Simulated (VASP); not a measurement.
# Ga3BiO4 (P4mm) in VASP: single point with PBE

Aim: the single point of Ga3BiO4 with PBE.

Program: VASP 6.6.1. These are calculated values, not measurements. Logs are shortened: lines on timing, memory, paths and dates and some standing lists are left out, and cuts for length are marked.

## (1) The cell of the first run

The structure is tetragonal, space group P4mm (No. 99). Conventional cell: a = 3.806 Å, b = 3.806 Å, c = 9.039 Å, α = 90.00°, β = 90.00°, γ = 90.00°. Within 2.7 Å of Ga (site symmetry 2mm) lie 1 O at 1.98 Å and 4 Ga at 2.69 Å. Ga (site symmetry 4mm) has 4 O at 1.91 Å within 2.5 Å. Bi (site symmetry 4mm) has 4 O at 2.18 Å within 2.9 Å. O (site symmetry 2mm) has 1 Ga at 1.98 Å and 2 Bi at 2.18 Å and 4 O at 2.69 Å within 2.7 Å. Within 2.5 Å of O (site symmetry 2mm) lie 2 Ga at 1.91 Å.

The cell was generated, and may not be a known phase.

## (2) Single point, PBE

Input file INCAR:

```
SYSTEM = Ga3BiO4
PREC = Accurate
ENCUT = 600
EDIFF = 1E-6
ISMEAR = 0
SIGMA = 0.15
LREAL = .False.
LASPH = .True.
NELM = 120
ALGO = Normal
ISIF = 2
LWAVE = .False.
LCHARG = .False.
GGA = PE
NBANDS = 49
GGA_COMPAT = .False.
```

Input file KPOINTS:

```
regular mesh
0
Gamma
  3 3 2
  0 0 0
```

Input file POSCAR:

```
Ga3BiO4
1.0
    3.8061851972      0.0000000000      0.0000000000
    0.0000000000      3.8061851972      0.0000000000
    0.0000000000      0.0000000000      9.0391877033
Ga Bi O
3 1 4
Direct
    0.0000000000      0.5000000000      0.3612096069
    0.5000000000      0.0000000000      0.3612096069
    0.0000000000      0.0000000000      0.6749241399
    0.0000000000      0.0000000000      0.0252778123
    0.0000000000      0.5000000000      0.1423079456
    0.5000000000      0.0000000000      0.1423079456
    0.0000000000      0.5000000000      0.6972588214
    0.5000000000      0.0000000000      0.6972588214
```

Potentials or basis: VASP PAW PBE potentials, release 64 (Ga_d, Bi_d, O).

Launch:

```
$ cat potpaw_PBE.64/Ga_d/POTCAR potpaw_PBE.64/Bi_d/POTCAR potpaw_PBE.64/O/POTCAR > POTCAR
$ mpirun -np 1 vasp_std > vasp.out
```

OUTCAR:

```text
SYSTEM = Ga3BiO4
   PREC = Accurate
   ENCUT = 600
   EDIFF = 1E-6
   ISMEAR = 0
   LREAL = .False.
   LASPH = .True.
   NELM = 120
   ISIF = 2
   GGA = PE

 ion  position               nearest neighbor table
   1  0.000  0.500  0.361-   5 1.98   2 2.69   2 2.69   2 2.69   2 2.69
   2  0.500  0.000  0.361-   6 1.98   1 2.69   1 2.69   1 2.69   1 2.69
   3  0.000  0.000  0.675-   7 1.91   8 1.91   7 1.91   8 1.91   4 3.17
   4  0.000  0.000  0.025-   5 2.18   6 2.18   5 2.18   6 2.18   3 3.17
   5  0.000  0.500  0.142-   1 1.98   4 2.18   4 2.18
   6  0.500  0.000  0.142-   2 1.98   4 2.18   4 2.18
   7  0.000  0.500  0.697-   3 1.91   3 1.91
   8  0.500  0.000  0.697-   3 1.91   3 1.91

  LATTYP: Found a simple tetragonal cell.
 ALAT       =     3.8061851972
 C/A-ratio  =     2.3748680726

  Lattice vectors:

 A1 = (   3.8061851972,   0.0000000000,   0.0000000000)
 A2 = (   0.0000000000,   3.8061851972,   0.0000000000)
 A3 = (   0.0000000000,   0.0000000000,   9.0391877033)

Analysis of symmetry for initial positions (statically):
=====================================================================
 Subroutine PRICEL returns:
 Original cell was already a primitive cell.

 Routine SETGRP: Setting up the symmetry group for a
 simple tetragonal supercell.

 Subroutine GETGRP returns: Found  8 space group operations
 (whereof  8 operations were pure point group operations)
 out of a pool of 16 trial point group operations.

The static configuration has the point symmetry C_4v.

Analysis of symmetry for dynamics (positions and initial velocities):
=====================================================================
 Subroutine PRICEL returns:
 Original cell was already a primitive cell.

 Routine SETGRP: Setting up the symmetry group for a
 simple tetragonal supercell.

 Subroutine GETGRP returns: Found  8 space group operations
 (whereof  8 operations were pure point group operations)
 out of a pool of 16 trial point group operations.

The dynamic configuration has the point symmetry C_4v.

 Subroutine INISYM returns: Found  8 space group operations
 (whereof  8 operations are pure point group operations),
 and found     1 'primitive' translations

----------------------------------------------------------------------------------------

                                     Primitive cell

  volume of cell :     130.9511

[... 87 lines left out ...]
   ISIF   =      2    stress and relaxation
   ISYM   =      2    0-nonsym 1-usesym 2-fastsym
   POTIM  = 0.5000    time-step for ionic-motion
   TEBEG  =    0.0;   TEEND  =   0.0 temperature during run
   PSTRESS=    0.0 pullay stress
   NELECT =      78.0000    total number of electrons
   NUPDOWN=      -1.0000    fix difference up-down
   EMIN   =  10.00;   EMAX   =-10.00  energy-range for DOS
   EFERMI =   0.00;   METHOD = LEGACY
   ISMEAR =     0;   SIGMA  =   0.15  broadening in eV -4-tet -1-fermi 0-gaus
   EFERMI_NEDOS =   21; number of points for ismear=-14 and -15
   IALGO  =     38    algorithm
   IMIX   =      4    mixing-type and parameters
     AMIX     =   0.40;   BMIX     =  1.00
     AMIX_MAG =   1.60;   BMIX_MAG =  1.00
  volume/ion in A,a.u.               =      16.37       110.46
  Fermi-wavevector in a.u.,A,eV,Ry     =   1.377431  2.602968 25.814565  1.897317
  Thomas-Fermi vector in A             =   2.502585
   LORBIT       =      0    0 simple, 1 ext, 2 COOP (PROOUT), +10 PAW based schemes
   GGA     = PE    functional components
   LHFCALC =     F    Hartree Fock is set to
   AEXX    =    0.0000 exact exchange contribution
   IVDW    =     0    specifies the selected vdW correction
   LEPSILON=     F    determine dielectric tensor
   LRPA    =     F    only Hartree local field effects (RPA)
 non-spin polarized calculation
 Gauss-broadening in eV      SIGMA  =   0.15
  energy-cutoff  :      600.00
  volume of cell :      130.95
 maximum number of plane-waves:      4388
 NGX is ok and might be reduce to    30

 number of electron      78.0000069 magnetization

 Free energy of the ion-electron system (eV)
  ---------------------------------------------------
  ext. energy  EPLUGINS =         0.00000000
  ---------------------------------------------------
  free energy    TOTEN  =       -38.60313849 eV

  energy without entropy =      -38.57121278  energy(sigma->0) =      -38.58717564

 E-fermi :   3.5034     XC(G=0): -10.0161

 val. band max:        3.1980222334   @ k =   0.3333   0.3333   0.5000
 cond. band min:       3.5815479415   @ k =   0.3333   0.3333   0.5000
 fundamental gap:      0.3835257082
 Fermi energy:         3.5034364541

 k-point     1 :       0.0000    0.0000    0.0000
  band No.  band energies     occupation
      1     -19.4176      2.00000
      2     -19.1836      2.00000
      3     -19.1551      2.00000
      4     -19.1551      2.00000
      5     -19.0442      2.00000
      6     -15.5857      2.00000
[... 301 lines left out ...]
     48      11.3504      0.00000
     49      12.1727      0.00000

------------------------ aborting loop because EDIFF is reached ----------------------------------------

  FORCE on cell =-STRESS in cart. coord.  units (eV):
  Direction    XX          YY          ZZ          XY          YZ          ZX
  --------------------------------------------------------------------------------------
  -------------------------------------------------------------------------------------
  Total        0.1916768      0.1916768      0.4019740      0.0000000      0.0000000      0.0000000
  in kB        2.3451517      2.3451517      4.9181227      0.0000000      0.0000000      0.0000000
  external PRESSURE =       3.2028087 kB  Pullay stress =       0.0000000 kB

 VOLUME and BASIS-vectors are now :
 -----------------------------------------------------------------------------
  energy-cutoff  :      600.00
  volume of cell :      130.95
      direct lattice vectors                 reciprocal lattice vectors
     3.806185197  0.000000000  0.000000000     0.262730253  0.000000000  0.000000000
     0.000000000  3.806185197  0.000000000     0.000000000  0.262730253  0.000000000
     0.000000000  0.000000000  9.039187703     0.000000000  0.000000000  0.110629410

 POSITION                                       TOTAL-FORCE (eV/Angst)
 -----------------------------------------------------------------------------------
      0.00000      1.90309      3.26504        -0.000000      0.000000     -0.007511
      1.90309      0.00000      3.26504        -0.000000      0.000000     -0.007511
      0.00000      0.00000      6.10077        -0.000000      0.000000     -0.009023
      0.00000      0.00000      0.22849        -0.000000     -0.000000     -0.052973
      0.00000      1.90309      1.28635        -0.000000     -0.000000      0.044438
      1.90309      0.00000      1.28635        -0.000000      0.000000      0.044438
      0.00000      1.90309      6.30265         0.000000      0.000000     -0.005929
      1.90309      0.00000      6.30265        -0.000000      0.000000     -0.005929
 -----------------------------------------------------------------------------------
    total drift:                                0.000000      0.000000      0.000088

  FREE ENERGIE OF THE ION-ELECTRON SYSTEM (eV)
  ---------------------------------------------------
  free  energy   TOTEN  =       -38.6031384926 eV

  energy  without entropy=      -38.5712127812  energy(sigma->0) =      -38.58717564
```

OSZICAR:

```text
N       E                     dE             d eps       ncg     rms          rms(c)
DAV:   1     0.101370462759E+04    0.10137E+04   -0.39567E+04   668   0.280E+03
DAV:   2     0.160122574888E+03   -0.85358E+03   -0.81035E+03   604   0.755E+02
DAV:   3    -0.304443526224E+02   -0.19057E+03   -0.17799E+03   710   0.249E+02
DAV:   4    -0.471362294766E+02   -0.16692E+02   -0.16428E+02   727   0.767E+01
DAV:   5    -0.478347124989E+02   -0.69848E+00   -0.69740E+00   775   0.149E+01    0.170E+01
DAV:   6    -0.392968853857E+02    0.85378E+01   -0.55713E+01   983   0.577E+01    0.804E+00
DAV:   7    -0.387421094003E+02    0.55478E+00   -0.62091E+00   752   0.158E+01    0.386E+00
DAV:   8    -0.386651306441E+02    0.76979E-01   -0.76006E-01   816   0.503E+00    0.221E+00
DAV:   9    -0.386032728013E+02    0.61858E-01   -0.31487E-01   736   0.369E+00    0.668E-01
DAV:  10    -0.386013141803E+02    0.19586E-02   -0.46184E-02   726   0.152E+00    0.298E-01
DAV:  11    -0.386030959170E+02   -0.17817E-02   -0.18454E-02   810   0.786E-01    0.206E-01
DAV:  12    -0.386029933785E+02    0.10254E-03   -0.25261E-03   718   0.420E-01    0.655E-02
DAV:  13    -0.386030902977E+02   -0.96919E-04   -0.70779E-04   765   0.173E-01    0.164E-02
DAV:  14    -0.386031305725E+02   -0.40275E-04   -0.84525E-05   636   0.566E-02    0.593E-03
DAV:  15    -0.386031374661E+02   -0.68936E-05   -0.11034E-05   656   0.327E-02    0.223E-03
DAV:  16    -0.386031384704E+02   -0.10043E-05   -0.28183E-06   522   0.112E-02    0.196E-03
DAV:  17    -0.386031384926E+02   -0.22206E-07   -0.32630E-07   424   0.546E-03
   1 F= -.38603138E+02 E0= -.38587176E+02  d E =-.319257E-01
```

It took 98 s on 1 thread of Intel Xeon 8481C, shared host; peak memory 0.26 GiB.

Results:

```
Free energy            : -38.6031 eV
Pressure               : 0.3 GPa
Largest force          : 0.053 eV/Å
Band gap on the k mesh : zero (bands 39 and 40 overlap by 0.58 eV)
```

Forces in eV/Å, atoms in the order of the input:
```
Ga   0.000  0.000 -0.008
Ga   0.000  0.000 -0.008
Ga   0.000  0.000 -0.009
Bi   0.000  0.000 -0.053
O    0.000  0.000  0.044
O    0.000  0.000  0.044
O    0.000  0.000 -0.006
O    0.000  0.000 -0.006
```

Levels at points of the mesh, in eV from the Fermi level:
| k point | band 36 | band 37 | band 38 | band 39 | band 40 | band 41 | band 42 | band 43 |
| --- | --- | --- | --- | --- | --- | --- | --- | --- |
| (0.00, 0.00, 0.00) | -1.06 | -0.55 | -0.55 | 0.10 | 1.80 | 1.80 | 2.59 | 3.27 |
| (0.00, 0.00, 0.50) | -1.08 | -0.55 | -0.55 | 0.66 | 1.83 | 1.83 | 2.40 | 3.31 |

Caveat: the k points lie up to 0.55 Å⁻¹ apart, too coarse for converged energies and pressures of a metal; spin-orbit coupling is left out, which moves the levels of the heavy elements.

The gap in the log of VASP goes by the Fermi energy; the results here count the filled bands.